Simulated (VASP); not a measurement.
Here is a VASP 6.6.1 calculation.

File INCAR:

```
SYSTEM = Hf2Br
PREC = Accurate ; ENCUT = 500
EDIFF = 1E-6 ; ISMEAR = 0
SIGMA = 0.2 ; LREAL = .FALSE.
LASPH = .TRUE. ; NELM = 120
ALGO = Normal ; ISIF = 2
LWAVE = .FALSE. ; LCHARG = .TRUE.
GGA = PE ; LELF = .TRUE.
LVHAR = .TRUE. ; NBANDS = 36
GGA_COMPAT = .FALSE.
```

KPOINTS

```
regular mesh
0
G
  5 5 5
  0 0 0
```

The input POSCAR:

```
Hf2Br
1.0
   -2.0729545582      2.0729545582      7.4174713921
    2.0729545582     -2.0729545582      7.4174713921
    2.0729545582      2.0729545582     -7.4174713921
Hf Br
4 2
Direct
    0.0000000000      0.5000000000      0.5000000000
    0.5000000000      0.0000000000      0.5000000000
    0.3242775890      0.3242775890      0.0000000000
    0.6757224110      0.6757224110      0.0000000000
    0.1366721631      0.1366721631      0.0000000000
    0.8633278369      0.8633278369      0.0000000000
```

Potentials or basis: VASP PAW PBE potentials, release 64 (Hf_pv, Br).

Launch:

```bash
$ cat potpaw_PBE.64/Hf_pv/POTCAR potpaw_PBE.64/Br/POTCAR > POTCAR
$ mpirun -np 1 vasp_std > vasp.out
```

(1) Estimate the pressure.

(2) What does it give for the largest force?

(3) Estimate the band gap on the k mesh.

## Answers

(1) -0.8 GPa.

(2) 0.045 eV/Å.

(3) zero (bands 27 and 28 overlap by 1.76 eV).

Caveat: spin-orbit coupling is left out, which moves the levels of the heavy elements.

Timing: the PBE single point behind this (6 atoms in its input) took 4.9 min (wall time) on one MPI rank of Intel Xeon 8481C. The host was shared with other jobs, which can slow a run.
